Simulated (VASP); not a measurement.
# Ti3Al5 in VASP: a series of runs

Ti3Al5 is run at these levels: PBEsol; tasks: single point.

Everything below comes from runs of VASP 6.6.1. Logs are shortened: lines on timing, memory, paths and dates and some standing lists are left out, and cuts for length are marked.

### Step 1. The cell of the first run

Symmetry: P4/mmm, No. 123, tetragonal system. The conventional cell has a = 3.895 Å, b = 3.895 Å, c = 8.326 Å, α = 90.00°, β = 90.00°, γ = 90.00°. Ti (site symmetry 4/mmm) has 4 Ti at 2.75 Å and 8 Al at 2.85 Å within 3.6 Å. Within 3.6 Å of Ti (site symmetry 4/mmm) lie 12 Al at 2.75 to 2.85 Å. Within 3.6 Å of Ti (site symmetry 4/mmm) lie 4 Ti at 2.75 Å and 8 Al at 2.85 Å. Within 3.6 Å of Al (site symmetry 2mm) lie 6 Al at 2.75 to 2.85 Å and 6 Ti at 2.85 Å. Al (site symmetry 4/mmm) has 4 Ti at 2.75 Å and 8 Al at 2.85 Å within 3.6 Å.

### Step 2. Single point, PBEsol

File INCAR:

```
SYSTEM = Ti3Al5
ALGO = Normal ; EDIFF = 1E-7
ENCUT = 520 ; GGA = PS
ISIF = 2 ; ISMEAR = 0
LASPH = .True. ; LCHARG = .True.
LELF = .True. ; LREAL = .False.
LVHAR = .True. ; LWAVE = .False.
NBANDS = 36 ; NELM = 100
PREC = Accurate ; SIGMA = 0.05
```

File KPOINTS:

```
k-points
0
Gamma
  10 10 4
  0 0 0
```

File POSCAR:

```
Ti3Al5
1.0
    3.8953831800      0.0000000000      0.0000000000
    0.0000000000      3.8953831800      0.0000000000
    0.0000000000      0.0000000000      8.3260242100
Ti Al
3 5
Direct
    0.0000000000      0.0000000000      0.5000000000
    0.5000000000      0.5000000000      0.0000000000
    0.5000000000      0.5000000000      0.5000000000
    0.0000000000      0.5000000000      0.2504879700
    0.0000000000      0.5000000000      0.7495120300
    0.5000000000      0.0000000000      0.2504879700
    0.5000000000      0.0000000000      0.7495120300
    0.0000000000      0.0000000000      0.0000000000
```

Potentials or basis: VASP PAW PBE potentials, release 64 (Ti_sv, Al).

Command:

```
> cat potpaw_PBE.64/Ti_sv/POTCAR potpaw_PBE.64/Al/POTCAR > POTCAR
> mpirun -np 1 vasp_std > vasp.out
```

OUTCAR:

```text
SYSTEM = Ti3Al5
   EDIFF = 1E-7
   ENCUT = 520
   GGA = PS
   ISIF = 2
   ISMEAR = 0
   LASPH = .True.
   LREAL = .False.
   NELM = 100
   PREC = Accurate

 ion  position               nearest neighbor table
   1  0.000  0.000  0.500-   3 2.75   3 2.75   3 2.75   3 2.75   7 2.85   4 2.85   4 2.85   5 2.85
                             5 2.85   6 2.85   7 2.85   6 2.85
   2  0.500  0.500  0.000-   8 2.75   8 2.75   8 2.75   8 2.75   4 2.85   6 2.85   7 2.85   5 2.85
                             4 2.85   5 2.85   6 2.85   7 2.85
   3  0.500  0.500  0.500-   1 2.75   1 2.75   1 2.75   1 2.75   7 2.85   4 2.85   6 2.85   7 2.85
                             5 2.85   4 2.85   5 2.85   6 2.85
   4  0.000  0.500  0.250-   6 2.75   6 2.75   6 2.75   6 2.75   3 2.85   3 2.85   1 2.85   1 2.85
                             2 2.85   2 2.85   8 2.85   8 2.85
   5  0.000  0.500  0.750-   7 2.75   7 2.75   7 2.75   7 2.75   3 2.85   3 2.85   1 2.85   1 2.85
                             2 2.85   2 2.85   8 2.85   8 2.85
   6  0.500  0.000  0.250-   4 2.75   4 2.75   4 2.75   4 2.75   3 2.85   1 2.85   1 2.85   3 2.85
                             2 2.85   2 2.85   8 2.85   8 2.85
   7  0.500  0.000  0.750-   5 2.75   5 2.75   5 2.75   5 2.75   3 2.85   1 2.85   1 2.85   3 2.85
                             2 2.85   2 2.85   8 2.85   8 2.85
   8  0.000  0.000  0.000-   2 2.75   2 2.75   2 2.75   2 2.75   7 2.85   4 2.85   4 2.85   5 2.85
                             5 2.85   6 2.85   7 2.85   6 2.85

  LATTYP: Found a simple tetragonal cell.
 ALAT       =     3.8953831800
 C/A-ratio  =     2.1374082665

  Lattice vectors:

 A1 = (   3.8953831800,   0.0000000000,   0.0000000000)
 A2 = (   0.0000000000,   3.8953831800,   0.0000000000)
 A3 = (   0.0000000000,   0.0000000000,   8.3260242100)

Analysis of symmetry for initial positions (statically):
=====================================================================
 Subroutine PRICEL returns:
 Original cell was already a primitive cell.

 Routine SETGRP: Setting up the symmetry group for a
 simple tetragonal supercell.

 Subroutine GETGRP returns: Found 16 space group operations
 (whereof 16 operations were pure point group operations)
 out of a pool of 16 trial point group operations.

The static configuration has the point symmetry D_4h.

Analysis of symmetry for dynamics (positions and initial velocities):
=====================================================================
 Subroutine PRICEL returns:
[... 121 lines left out ...]
   EDIFF  = 0.1E-06   stopping-criterion for ELM
   LREAL  =      F    real-space projection
   EDIFFG = 0.1E-05   stopping-criterion for IOM
   NSW    =      0    number of steps for IOM
   IBRION =     -1    ionic relax: 0-MD 1-quasi-New 2-CG
   NFREE  =      0    steps in history (QN), initial steepest desc. (CG)
   ISIF   =      2    stress and relaxation
   ISYM   =      2    0-nonsym 1-usesym 2-fastsym
   POTIM  = 0.5000    time-step for ionic-motion
   TEBEG  =    0.0;   TEEND  =   0.0 temperature during run
   PSTRESS=    0.0 pullay stress
   NELECT =      51.0000    total number of electrons
   NUPDOWN=      -1.0000    fix difference up-down
   EMIN   =  10.00;   EMAX   =-10.00  energy-range for DOS
   EFERMI =   0.00;   METHOD = LEGACY
   ISMEAR =     0;   SIGMA  =   0.05  broadening in eV -4-tet -1-fermi 0-gaus
   EFERMI_NEDOS =   21; number of points for ismear=-14 and -15
   IALGO  =     38    algorithm
   IMIX   =      4    mixing-type and parameters
     AMIX     =   0.40;   BMIX     =  1.00
     AMIX_MAG =   1.60;   BMIX_MAG =  1.00
  volume/ion in A,a.u.               =      15.79       106.57
  Fermi-wavevector in a.u.,A,eV,Ry     =   1.209908  2.286394 19.917248  1.463876
  Thomas-Fermi vector in A             =   2.345471
   LORBIT       =      0    0 simple, 1 ext, 2 COOP (PROOUT), +10 PAW based schemes
   GGA     = PS    functional components
   LHFCALC =     F    Hartree Fock is set to
   AEXX    =    0.0000 exact exchange contribution
   IVDW    =     0    specifies the selected vdW correction
   LEPSILON=     F    determine dielectric tensor
   LRPA    =     F    only Hartree local field effects (RPA)
 non-spin polarized calculation
 Gauss-broadening in eV      SIGMA  =   0.05
  energy-cutoff  :      520.00
  volume of cell :      126.34
 maximum number of plane-waves:      3428
 NGX is ok and might be reduce to    30
   NGX = 15   NGY = 15   NGZ = 31

 number of electron      50.9999991 magnetization

 Free energy of the ion-electron system (eV)
  ---------------------------------------------------
  ext. energy  EPLUGINS =         0.00000000
  ---------------------------------------------------
  free energy    TOTEN  =       -48.69835297 eV

  energy without entropy =      -48.69190315  energy(sigma->0) =      -48.69512806

 E-fermi :   8.4458     XC(G=0): -11.0450

 val. band max:        8.4363123709   @ k =   0.2000   0.0000   0.2500
 cond. band min:       8.4492636034   @ k =   0.3000   0.0000   0.2500
 fundamental gap:      0.0129512325
 Fermi energy:         8.4457960064

 k-point     1 :       0.0000    0.0000    0.0000
  band No.  band energies     occupation
      1     -48.0293      2.00000
      2     -47.9090      2.00000
      3     -47.5721      2.00000
      4     -24.4367      2.00000
      5     -24.4279      2.00000
      6     -24.4279      2.00000
[... 925 lines left out ...]
     35      11.6062      0.00000
     36      11.6585      0.00000

 [... further k-points ...]
[... 5 lines left out ...]
  --------------------------------------------------------------------------------------
  -------------------------------------------------------------------------------------
  Total       -0.9601478     -0.9601478     -0.8357531      0.0000000     -0.0000000      0.0000000
  in kB      -12.1761677    -12.1761677    -10.5986500      0.0000000     -0.0000000      0.0000000
  external PRESSURE =     -11.6503285 kB  Pullay stress =       0.0000000 kB

 VOLUME and BASIS-vectors are now :
 -----------------------------------------------------------------------------
  energy-cutoff  :      520.00
  volume of cell :      126.34
      direct lattice vectors                 reciprocal lattice vectors
     3.895383180  0.000000000  0.000000000     0.256714155  0.000000000  0.000000000
     0.000000000  3.895383180  0.000000000     0.000000000  0.256714155  0.000000000
     0.000000000  0.000000000  8.326024210     0.000000000  0.000000000  0.120105344

 POSITION                                       TOTAL-FORCE (eV/Angst)
 -----------------------------------------------------------------------------------
      0.00000      0.00000      4.16301         0.000000      0.000000      0.000000
      1.94769      1.94769      0.00000         0.000000      0.000000      0.000000
      1.94769      1.94769      4.16301         0.000000      0.000000      0.000000
      0.00000      1.94769      2.08557         0.000000     -0.000000      0.133240
      0.00000      1.94769      6.24046        -0.000000      0.000000     -0.133240
      1.94769      0.00000      2.08557        -0.000000     -0.000000      0.133240
      1.94769      0.00000      6.24046         0.000000      0.000000     -0.133240
      0.00000      0.00000      0.00000         0.000000      0.000000      0.000000
 -----------------------------------------------------------------------------------
    total drift:                                0.000000      0.000000      0.000000

  FREE ENERGIE OF THE ION-ELECTRON SYSTEM (eV)
  ---------------------------------------------------
  free  energy   TOTEN  =       -48.6983529713 eV

  energy  without entropy=      -48.6919031507  energy(sigma->0) =      -48.69512806
```

stdout:

```text
POSCAR found type information on POSCAR TiAl
 POSCAR found :  2 types and       8 ions
 scaLAPACK will be used
 -----------------------------------------------------------------------------
|                                                                             |
|                                                                             |
|     You enforced a specific xc type in the INCAR file but a different       |
|     I HOPE YOU KNOW WHAT YOU ARE DOING!                                     |
|                                                                             |
 -----------------------------------------------------------------------------

 LDA part: xc-table for (Slater+PW92), standard interpolation
 POSCAR, INCAR and KPOINTS ok, starting setup
 FFT: planning ... GRIDC
 FFT: planning ... GRID_SOFT
 FFT: planning ... GRID
 WAVECAR not read
 entering main loop
```

Run time: 4.2 min. Hardware: 1 thread of Intel Xeon Platinum 8559C (Emerald Rapids), shared host; peak memory 0.37 GiB.

What came out:

```yaml
Free_energy: -48.6984 eV
Pressure: -1.2 GPa
Largest_force: 0.133 eV/Å
```

Forces in eV/Å, atoms in the order of the input:
```
Ti   0.000  0.000  0.000
Ti   0.000  0.000  0.000
Ti   0.000  0.000  0.000
Al   0.000  0.000  0.133
Al   0.000  0.000 -0.133
Al   0.000  0.000  0.133
Al   0.000  0.000 -0.133
Al   0.000  0.000  0.000
```

Levels at points of the mesh, in eV from the Fermi level:
```csv
k point,band 23,band 24,band 25,band 26,band 27,band 28
"(0.00, 0.00, 0.00)",-0.96,-0.79,-0.17,0.17,0.17,0.66
"(0.50, 0.00, 0.00)",-0.45,-0.41,0.09,0.31,0.44,0.80
"(0.50, 0.50, 0.00)",-1.93,-1.48,-1.48,-0.81,-0.12,0.88
"(0.00, 0.00, 0.50)",-0.79,-0.45,-0.10,0.42,0.61,0.61
"(0.50, 0.00, 0.50)",-0.23,-0.10,-0.03,0.24,0.44,0.55
"(0.50, 0.50, 0.50)",-1.05,-1.05,-1.05,-0.77,-0.47,1.30
```

Caveat: the PAW data sets were made with another functional, which shifts forces and pressure a little.

### Step 3. Single point, PBEsol

This run uses another cell than the first one, of 17.69 Å³/atom, 1.120 times its volume.

File INCAR:

```
  ALGO = Normal
  EDIFF = 1E-7
  ENCUT = 520
  GGA = PS
  ISIF = 2
  ISMEAR = 0
  LASPH = T
  LCHARG = F
  LREAL = F
  LWAVE = F
  NBANDS = 36
  NELM = 100
  PREC = Accurate
  SIGMA = 0.05
```

File KPOINTS:

```
k-points
0
Gamma
  10 10 4
```

Changes to POSCAR since step 2:

```diff
@@ -2,5 +2,5 @@
 1.0
-    3.8953831800      0.0000000000      0.0000000000
-    0.0000000000      3.8953831800      0.0000000000
-    0.0000000000      0.0000000000      8.3260242100
+    4.0453508373      0.0000000000      0.0000000000
+    0.0000000000      4.0453508373      0.0000000000
+    0.0000000000      0.0000000000      8.6465663205
 Ti Al
```

Potentials or basis: VASP PAW PBE potentials, release 64 (Ti_sv, Al).

Command:

```
> cat potpaw_PBE.64/Ti_sv/POTCAR potpaw_PBE.64/Al/POTCAR > POTCAR
> mpirun -np 1 vasp_std > vasp.out
```

Run time: 4.5 min. Hardware: 1 thread of Intel Xeon Platinum 8559C (Emerald Rapids), shared host; peak memory 0.38 GiB.

Results (log left out):

| Property | Result |
| --- | --- |
| Free energy | -48.0687 eV |
| Pressure | -11.2 GPa |
| Largest force | 0.219 eV/Å |

Forces on the atoms (eV/Å):
```
Ti   0.000  0.000  0.000
Ti   0.000  0.000  0.000
Ti   0.000  0.000  0.000
Al   0.000  0.000  0.219
Al   0.000  0.000 -0.219
Al   0.000  0.000  0.219
Al   0.000  0.000 -0.219
Al   0.000  0.000  0.000
```

Stress tensor (GPa, compression positive):
```
-11.28   0.00   0.00
  0.00 -11.28   0.00
  0.00   0.00 -11.01
```

Levels at points of the mesh, in eV from the Fermi level:
```tsv
k point	band 22	band 23	band 24	band 25	band 26	band 27	band 28	band 29
(0.00, 0.00, 0.00)	-0.96	-0.96	-0.67	-0.10	0.19	0.19	0.57	0.87
(0.50, 0.00, 0.00)	-0.48	-0.43	-0.35	0.12	0.23	0.35	0.71	0.88
(0.50, 0.50, 0.00)	-1.93	-1.93	-1.31	-1.31	-0.81	-0.12	0.74	1.20
(0.00, 0.00, 0.50)	-1.08	-0.67	-0.37	-0.11	0.44	0.54	0.54	0.57
(0.50, 0.00, 0.50)	-0.29	-0.19	-0.07	0.01	0.18	0.41	0.48	0.70
(0.50, 0.50, 0.50)	-2.22	-1.04	-1.03	-1.03	-0.73	-0.46	1.16	1.19
```

Caveat: the PAW data sets were made with another functional, which shifts forces and pressure a little.

### Step 4. Single point, PBEsol

File INCAR:

```
SYSTEM = Ti3Al5
PREC = Accurate
ENCUT = 520
EDIFF = 1E-6
ISMEAR = 0
SIGMA = 0.05
LREAL = .FALSE.
LASPH = .TRUE.
NELM = 80
ALGO = Normal
ISIF = 2
LWAVE = .FALSE.
LCHARG = .FALSE.
GGA = PS
NBANDS = 36
```

File KPOINTS:

```
regular mesh
0
G
  10 10 4
  0 0 0
```

File POSCAR:

```
Ti3Al5
1.0
    3.8953831800      0.0000000000      0.0000000000
    0.0000000000      3.8953831800      0.0000000000
    0.0000000000      0.0000000000      8.3260242100
Ti Al
3 5
Direct
    0.0000000000      0.0000000000      0.5000000000
    0.5000000000      0.5000000000      0.0000000000
    0.5000000000      0.5000000000      0.5000000000
    0.0000000000      0.5000000000      0.2504879700
    0.0000000000      0.5000000000      0.7495120300
    0.5000000000      0.0000000000      0.2504879700
    0.5000000000      0.0000000000      0.7495120300
    0.0128357077      0.0000000000      0.0000000000
```

Command:

```
> cat potpaw_PBE.64/Ti_sv/POTCAR potpaw_PBE.64/Al/POTCAR > POTCAR
> mpirun -np 1 vasp_std > vasp.out
```

Run time: 6.5 min. Hardware: 1 thread of Intel Xeon Platinum 8559C (Emerald Rapids), shared host; peak memory 0.49 GiB.

Results (log left out):

```
Free energy   : -48.6888 eV
Pressure      : -1.1 GPa
Largest force : 0.382 eV/Å
```

Forces in eV/Å, atoms in the order of the input:
```
Ti   0.008  0.000  0.000
Ti   0.249  0.000  0.000
Ti  -0.001  0.000  0.000
Al   0.013  0.000  0.133
Al   0.013  0.000 -0.133
Al   0.050  0.000  0.139
Al   0.050  0.000 -0.139
Al  -0.382  0.000  0.000
```

Stress tensor (GPa, compression positive):
```
-1.19  0.00  0.00
 0.00 -1.18  0.00
 0.00  0.00 -1.04
```

Levels at points of the mesh, in eV from the Fermi level:
```csv
k point,band 23,band 24,band 25,band 26,band 27,band 28
"(0.00, 0.00, 0.00)",-0.95,-0.79,-0.17,0.17,0.17,0.66
"(0.50, 0.00, 0.00)",-0.46,-0.41,0.09,0.31,0.44,0.80
"(0.00, 0.50, 0.00)",-0.45,-0.41,0.09,0.31,0.44,0.80
"(0.50, 0.50, 0.00)",-1.93,-1.48,-1.48,-0.81,-0.12,0.88
"(0.00, 0.00, 0.50)",-0.79,-0.45,-0.10,0.42,0.56,0.62
"(0.50, 0.00, 0.50)",-0.23,-0.10,-0.03,0.24,0.44,0.55
"(0.00, 0.50, 0.50)",-0.23,-0.10,-0.03,0.24,0.44,0.55
"(0.50, 0.50, 0.50)",-1.05,-1.05,-1.04,-0.77,-0.47,1.31
```

Caveat: the PAW data sets were made with another functional, which shifts forces and pressure a little.
